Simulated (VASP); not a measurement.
A run of VASP 6.6.1 is set up as follows.

Contents of INCAR:

```
PREC = Accurate ; ENCUT = 500
EDIFF = 1E-7 ; ISMEAR = -1
SIGMA = 0.05 ; LREAL = False
LASPH = True ; NELM = 120
ALGO = Normal ; ISIF = 3
LWAVE = False ; LCHARG = False
GGA = PE ; IBRION = 2
NSW = 60 ; EDIFFG = -0.005
PSTRESS = 79.0 ; GGA_COMPAT = False
NELMIN = 4
```

File KPOINTS:

```
Automatic mesh
0
Gamma
  10 10 10
```

The input POSCAR:

```
I
1.0
    0.0000000000      3.2233451923      3.2233451923
    3.2233451923      0.0000000000      3.2233451923
    3.2233451923      3.2233451923      0.0000000000
I
2
Direct
   -0.1250000000     -0.1250000000     -0.1250000000
    0.1250000000      0.1250000000      0.1250000000
```

Potentials or basis: VASP PAW PBE potentials, release 64 (I).

Run with:

```bash
$ cat potpaw_PBE.64/I/POTCAR > POTCAR
$ mpirun -np 1 vasp_std > vasp.out
```

Task: Predict the space group after relaxing (to 0.1 Å).

Result: Fd-3m (No. 227).

Task: What does it give for the relaxed volume?

Result: 43.65 Å³/atom.

Task: Predict the band gap on the k mesh.

Result: Zero (bands 7 and 8 overlap by 2.25 eV).

Task: Predict the relaxed cell.

Result: a = 4.979 Å, b = 4.979 Å, c = 4.979 Å, α = 60.00°, β = 60.00°, γ = 60.00°.

Final structure:
```
I
1.0
     0.00000    3.52085    3.52085
     3.52085    0.00000    3.52085
     3.52085    3.52085    0.00000
I
2
Direct
  0.87500 0.87500 0.87500
  0.12500 0.12500 0.12500
```

Caveat: the cell is relaxed towards a set pressure, so the run minimises the enthalpy, not the energy; the volume moved by over 15 % at a fixed basis, so the end points are rough; spin-orbit coupling is left out, which moves the levels of the heavy elements.

The PBE cell relaxation behind this (2 atoms in its input) took 5.5 min of wall time on one MPI rank of Intel Xeon (Emerald Rapids). The host was shared with other jobs.
